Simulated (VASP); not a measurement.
**SrSi23C24 (a cell with a defect): electric field gradients with PBE**

SrSi23C24 (a cell with a defect):

```
CELL_PARAMETERS angstrom
6.15200 0.00000 0.00000
-4.61400 7.99168 0.00000
0.00000 0.00000 10.09600
ATOMIC_POSITIONS crystal
Sr 0.16667 0.22222 0.00000
Si 0.16667 0.22222 0.50000
Si 0.16667 0.55556 0.00000
Si 0.16667 0.55556 0.50000
Si 0.16667 0.88889 0.00000
Si 0.16667 0.88889 0.50000
Si 0.66667 0.22222 0.00000
Si 0.66667 0.22222 0.50000
Si 0.66667 0.55556 0.00000
Si 0.66667 0.55556 0.50000
Si 0.66667 0.88889 0.00000
Si 0.66667 0.88889 0.50000
Si 0.33333 0.11111 0.25000
Si 0.33333 0.11111 0.75000
Si 0.33333 0.44444 0.25000
Si 0.33333 0.44444 0.75000
Si 0.33333 0.77778 0.25000
Si 0.33333 0.77778 0.75000
Si 0.83333 0.11111 0.25000
Si 0.83333 0.11111 0.75000
Si 0.83333 0.44444 0.25000
Si 0.83333 0.44444 0.75000
Si 0.83333 0.77778 0.25000
Si 0.83333 0.77778 0.75000
C 0.16667 0.22222 0.19250
C 0.16667 0.22222 0.69250
C 0.16667 0.55556 0.19250
C 0.16667 0.55556 0.69250
C 0.16667 0.88889 0.19250
C 0.16667 0.88889 0.69250
C 0.66667 0.22222 0.19250
C 0.66667 0.22222 0.69250
C 0.66667 0.55556 0.19250
C 0.66667 0.55556 0.69250
C 0.66667 0.88889 0.19250
C 0.66667 0.88889 0.69250
C 0.33333 0.11111 0.44250
C 0.33333 0.11111 0.94250
C 0.33333 0.44444 0.44250
C 0.33333 0.44444 0.94250
C 0.33333 0.77778 0.44250
C 0.33333 0.77778 0.94250
C 0.83333 0.11111 0.44250
C 0.83333 0.11111 0.94250
C 0.83333 0.44444 0.44250
C 0.83333 0.44444 0.94250
C 0.83333 0.77778 0.44250
C 0.83333 0.77778 0.94250
```

```json
{
 "Program": "VASP 6.6.1",
 "Task": "electric field gradients",
 "Functional": "PBE",
 "Potentials or basis": "VASP PAW PBE potentials, release 64 (Sr_sv, Si, C)",
 "Cutoff": "520 eV",
 "k mesh": "4 × 3 × 2",
 "Occupations": "fermi-dirac, width 0.01 eV",
 "Spin": "collinear spin",
 "Dipole correction": "no",
 "Charge": "-1",
 "Further INCAR settings": "LREAL = Auto; ALGO = Normal; EDIFF = 1e-08; NBANDS = 133; NELECT = 199.0"
}
```

```json
{
 "Largest force": "11.732 eV/Å",
 "Net moment": "1.00 μB per cell",
 "Site moments": "Sr +0.29; Si -0.00, +0.00 (each value once); C +0.01, +0.00, +0.18, +0.06, +0.17 (each value once) μB",
 "Largest electric field gradient by atom": "Sr -164.9; Si +19.4, +20.0, +16.5, +18.6, +16.9, +18.8, +16.6, +17.9, +17.0, +18.2, +17.3, +15.7, +19.5, +15.1, +18.1, +15.9, +19.0 (each value once); C -16.4, +2.8, +2.9, +3.0, +3.4, +2.3, +3.1, -1.4, +10.6, -7.9, +2.4, +4.4, +8.5, +2.6, +3.5, +3.7 (each value once) V/Å²",
 "Valence electrons inside the program's atomic spheres": "Sr 9.64; Si 1.68, 1.67, 1.69 (each value once); C 2.61, 2.56, 2.58, 2.60, 2.55, 2.59 (each value once)"
}
```

Forces in eV/Å, atoms in the order of the input:
```
Sr   0.122 -0.882  0.100
Si   0.003 -0.028  0.253
Si   0.778 -0.069  0.304
Si   0.099 -0.043  0.803
Si   0.250  0.491  0.473
Si   0.046  0.145  0.785
Si  -0.003 -0.670  0.351
Si  -0.003 -0.166  0.802
Si  -0.812 -0.150  0.344
Si  -0.096 -0.047  0.809
Si  -0.259  0.361  0.483
Si  -0.047  0.138  0.795
Si  -0.804  0.539  0.556
Si   0.335 -0.089  1.303
Si  -0.019 -0.985  0.552
Si  -0.004  0.370  1.625
Si  -0.030 -0.056  0.601
Si   0.044  0.006  1.120
Si   0.806  0.555  0.573
Si  -0.342 -0.092  1.326
Si   0.017 -0.077  0.650
Si   0.003 -0.022  0.902
Si   0.031  0.014  0.635
Si  -0.047 -0.080  0.984
C   -0.013  0.120  9.182
C    0.003 -0.052 -0.874
C   -0.129  0.148 -0.587
C   -0.122 -0.013 -0.957
C    0.062 -0.138 -0.606
C   -0.069 -0.080 -0.898
C   -0.001  0.046 -0.574
C    0.002  0.193 -0.966
C    0.133  0.184 -0.605
C    0.127 -0.012 -0.944
C   -0.061 -0.182 -0.613
C    0.073 -0.080 -0.895
C    0.287 -0.207 -0.430
C    9.171 -5.115 -4.040
C    0.002  0.398 -0.415
C    0.041 11.016 -4.034
C   -0.006 -0.010 -0.731
C   -0.312 -0.291 -0.623
C   -0.290 -0.210 -0.431
C   -9.227 -5.238 -4.064
C   -0.007  0.032 -0.823
C   -0.015  0.086 -0.735
C    0.002  0.003 -0.762
C    0.278  0.240 -0.706
```

Levels at points of the mesh, in eV from the Fermi level:
Spin up:
| k point | band 97 | band 98 | band 99 | band 100 | band 101 | band 102 | band 103 | band 104 |
| --- | --- | --- | --- | --- | --- | --- | --- | --- |
| (0.00, 0.00, 0.00) | -1.59 | -0.88 | -0.79 | -0.43 | 1.17 | 1.64 | 1.67 | 1.80 |
| (0.50, 0.00, 0.00) | -1.41 | -1.08 | -0.55 | -0.14 | 1.23 | 1.42 | 2.38 | 2.48 |
| (0.00, 0.00, 0.50) | -1.99 | -0.97 | -0.71 | -0.40 | 1.38 | 1.54 | 1.65 | 1.69 |
| (0.50, 0.00, 0.50) | -1.50 | -1.13 | -0.62 | -0.04 | 2.09 | 2.10 | 2.16 | 2.26 |
Spin down:
```
           k point  band 95  band 96  band 97  band 98  band 99  band 100  band 101  band 102  band 103  band 104
(0.00, 0.00, 0.00)    -1.82    -1.80    -1.57    -0.74    -0.65      0.04      1.19      1.65      1.67      1.81
(0.50, 0.00, 0.00)    -2.49    -2.40    -1.16    -0.74    -0.47      0.24      1.25      1.49      2.39      2.48
(0.00, 0.00, 0.50)    -1.98    -1.97    -1.95    -0.81    -0.57      0.08      1.38      1.55      1.65      1.70
(0.50, 0.00, 0.50)    -2.72    -2.70    -1.23    -0.79    -0.52      0.38      2.11      2.12      2.17      2.27
```

Electric field gradients, principal values (V/Å²):
```
 atom   least   middle  greatest (by size)
 1 Sr  77.906   86.995            -164.901
 2 Si  -9.634   -9.744              19.378
 3 Si  -7.750  -12.300              20.049
 4 Si  -6.948   -9.532              16.480
 5 Si  -4.123  -14.522              18.645
 6 Si  -7.188   -9.737              16.925
 7 Si  -3.545  -12.970              16.514
 8 Si  -8.100   -8.450              16.549
 9 Si  -7.605  -11.243              18.848
10 Si  -7.021   -9.607              16.628
11 Si  -6.475  -11.448              17.924
12 Si  -7.142   -9.815              16.956
13 Si  -5.531  -11.385              16.916
14 Si  -7.997  -10.241              18.238
15 Si  -4.623  -12.636              17.260
16 Si  -6.070   -9.600              15.670
17 Si  -9.344  -10.143              19.488
18 Si  -6.941   -8.125              15.066
19 Si  -5.381  -11.575              16.956
20 Si  -7.840  -10.236              18.077
21 Si  -8.961   -9.594              18.555
22 Si  -7.758   -8.181              15.939
23 Si  -9.080   -9.933              19.013
24 Si  -7.333   -8.411              15.744
 25 C   8.076    8.306             -16.382
 26 C  -1.232   -1.543               2.776
 27 C  -0.941   -1.984               2.925
 28 C  -0.995   -1.860               2.854
 29 C  -0.743   -2.286               3.029
 30 C  -1.177   -1.596               2.773
 31 C  -0.989   -2.403               3.391
 32 C  -0.600   -1.742               2.341
 33 C  -0.989   -2.082               3.071
 34 C  -1.026   -1.875               2.901
 35 C  -0.815   -2.197               3.013
 36 C  -1.156   -1.653               2.809
 37 C   0.059    1.339              -1.398
 38 C  -2.660   -7.974              10.634
 39 C   0.050    1.349              -1.399
 40 C   1.783    6.125              -7.908
 41 C  -1.035   -1.399               2.434
 42 C  -0.107   -4.253               4.360
 43 C   0.060    1.355              -1.415
 44 C  -1.729   -6.738               8.468
 45 C  -1.176   -1.467               2.643
 46 C  -1.220   -2.321               3.541
 47 C  -1.252   -1.330               2.581
 48 C  -1.225   -2.486               3.712
```

It took 17 min on 1 × NVIDIA H100 80GB with 1 thread of AMD EPYC 7R13 Processor (Zen 3) (shared host), peak memory 2.4 GiB.

Caveat: the cell carries a net charge on a neutralising background, which shifts energy and pressure; the cell is charged against a uniform background, so pressure and absolute levels hang on convention; without QUAD_EFG the Cq values of the log hold for a quadrupole moment of 1 mb, not for the nuclei.
